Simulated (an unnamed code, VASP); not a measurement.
**Mg2Si in VASP and in the unnamed code**

File INCAR:

```
ALGO = Normal ; EDIFF = 1E-7
EDIFFG = -0.002 ; ENCUT = 600
GGA_COMPAT = F ; IBRION = 2
ISIF = 3 ; ISMEAR = -1
LASPH = T ; LCHARG = F
LREAL = F ; LWAVE = F
NELM = 120 ; NELMIN = 4
NSW = 100 ; PREC = Accurate
SIGMA = 0.1
```

Contents of KPOINTS:

```
k-points
0
Gamma
  10 10 10
```

File POSCAR:

```
Mg2Si
1.0
    3.1955000000      3.1955000000      0.0000000000
   -3.1955000000      3.1955000000      0.0000000000
    0.0000000000      3.1955000000      3.1955000000
Mg Si
2 1
Direct
    0.2500000000      0.7500000000      0.5000000000
    0.7500000000      0.2500000000      0.5000000000
    0.0000000000      0.0000000000      0.0000000000
```

Input for the unnamed code:

```yaml
crystal:
  lattice:
    - [3.1955, 3.1955, 0.0]
    - [-3.1955, 3.1955, 0.0]
    - [0.0, 3.1955, 3.1955]
  atoms:
    - { symbol: Mg, position: [0.25, 0.75, 0.5] }
    - { symbol: Mg, position: [0.75, 0.25, 0.5] }
    - { symbol: Si, position: [0.0, 0.0, 0.0] }
kpoints:
  mp_grid: { grid: [10, 10, 10] }
scf:
  occupations: { method: fermi_dirac, width: 0.1 }
hamiltonian:
  xc: lda
  pseudopotentials: { kind: paw }
relax:
  f_tol: 0.002
  max_steps: 80
  cell: {}
output:
  forces: true
  stress: true
```

Alike in both runs: task relaxation of cell and atoms; functional LDA; k mesh 10 × 10 × 10; occupations fermi-dirac, width 0.1 eV; no spin polarisation.

|  | VASP | unnamed code |
| --- | --- | --- |
| version | VASP 6.6.1 | unnamed code |
| potentials or method | VASP PAW LDA potentials, release 64 (Mg, Si) | PAW with the unnamed code's default frozen-core files, scalar-relativistic |
| plane-wave cutoff (eV) | 600 | 420 |
| valence electrons in the cell | 8 | 24 |

The unnamed code gave:

* relaxed volume (Å³/atom): 20.44
* relaxed length of the cell vector where the two differ most in proportion (Å): 4.427

Which values does VASP return?

Relaxed volume (Å³/atom): 20.34; relaxed length of the cell vector where the two differ most in proportion (Å): 4.419.

LDA's correlation is that of Perdew and Zunger in VASP and of Perdew and Wang (1992) in the unnamed code. VASP's potentials hold 8 valence electrons a cell and the unnamed code's 24, so a difference there can come from the potentials and not from the codes.

Cost of the runs:

- unnamed code: 8 s of wall time on 1 thread of an Intel Xeon Platinum 8488C (Sapphire Rapids), started by `dft run input.yaml --threads 1 --pin off --max-ram 3072MiB --backend cpu --events-out ev --progress --plain --runs-dir out`.

Each time is that of a single run on a host shared with other jobs, which can slow it. The unnamed code's time covers its whole relaxation, of 5 steps. The unnamed code was a development build.
